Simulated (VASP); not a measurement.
Br, 1 atom in the cell. It takes space group Pm-3m (No. 221, cubic). The conventional cell has a = 2.668 Å, b = 2.668 Å, c = 2.668 Å, α = 90.00°, β = 90.00°, γ = 90.00°. Br (site symmetry m-3m) has 6 Br at 2.67 Å within 3.5 Å. 

- Program: VASP 6.6.1
- Task: relaxation of cell and atoms
- Functional: LDA
- Potentials or basis: VASP PAW LDA potentials, release 64 (Br)
- Cutoff: 500 eV
- k mesh: 14 × 14 × 14
- Occupations: fermi-dirac, width 0.1 eV
- Spin: no spin polarisation
- Target pressure: 35 GPa
- Dipole correction: no
- Further INCAR settings: ALGO = Normal; EDIFF = 1e-07; IBRION = 2; EDIFFG = -0.005; NSW = 32; ISIF = 3

Potentials or basis: VASP PAW LDA potentials, release 64 (Br).

Run with:

```bash
$ cat potpaw_LDA.64/Br/POTCAR > POTCAR
$ mpirun -np 1 vasp_std > vasp.out
```

Hardware: 1 thread of Intel Xeon 8481C, on a shared host.

Problem. How long does it take, and how much memory?

Solution. It took 16 s on 1 thread of Intel Xeon 8481C (shared host), peak memory 0.13 GiB. Counts: scf iterations 23, k points 120, ion steps 3.
